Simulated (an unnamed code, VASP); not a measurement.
## Two plane-wave programs on SnO

```
Sn O
1.0
     2.72978   -2.72770    0.00070
     2.69481    2.69814    0.00057
     0.00346   -0.00132    9.51706
Sn O
4 4
Direct
  0.99987 0.99993 0.00027
  0.99987 0.99993 0.50027
  0.50014 0.50007 0.25673
  0.50013 0.50007 0.75673
  0.99998 0.50001 0.37734
  0.99997 0.50001 0.87734
  0.50002 0.99999 0.37966
  0.50002 0.99999 0.87966
```

Change from the starting cell: cell sheared at random, sigma 0.06, atoms nudged by 0.01 Å; relaxed back.

Alike in both runs: functional PBE; dispersion D3(BJ); k mesh 10 × 10 × 4; occupations gaussian, width 0.15 eV; no spin polarisation.

The unnamed code relaxed the structure, and its values are those at the end. VASP's run is a single point on that final structure, the one shown.

```csv
,VASP,unnamed code
version,VASP 6.6.1,unnamed code
potentials or method,"VASP PAW PBE potentials, release 64 (Sn_d, O)","scalar-relativistic, plane waves, PAW"
plane-wave cutoff (eV),520,420
valence electrons in the cell,80,80
```

VASP gave:

| Property | Result |
| --- | --- |
| gap on the k mesh at the Fermi level (eV) | none |
| pressure (GPa) | 0.2 |
| rms of the force components (eV/Å) | 0.032 |

Question: Which values does the unnamed code return?

Answer: gap on the k mesh at the Fermi level (eV): none; pressure (GPa): 0.0; rms of the force components (eV/Å): 0.000.

A gap of «none» marks a metal or a gap that the smearing closes.

Time and hardware:

|  | unnamed code | VASP |
| --- | --- | --- |
| wall time | 6.5 min | not given |
| run on | 2 threads | 1 core |
| processor | Intel Xeon Platinum 8488C (Sapphire Rapids) | virtual AMD Turin |
| launch command | `dft run input.yaml --threads 2 --pin off --max-ram 5120MiB --backend cpu --events-out ev --progress --plain --runs-dir out` | `mpirun -np 1 vasp_std > vasp.out` |

Each run was timed once on a host shared with other jobs, which can slow it. The unnamed code's time covers its whole relaxation, of 9 steps. The unnamed code was a development build.
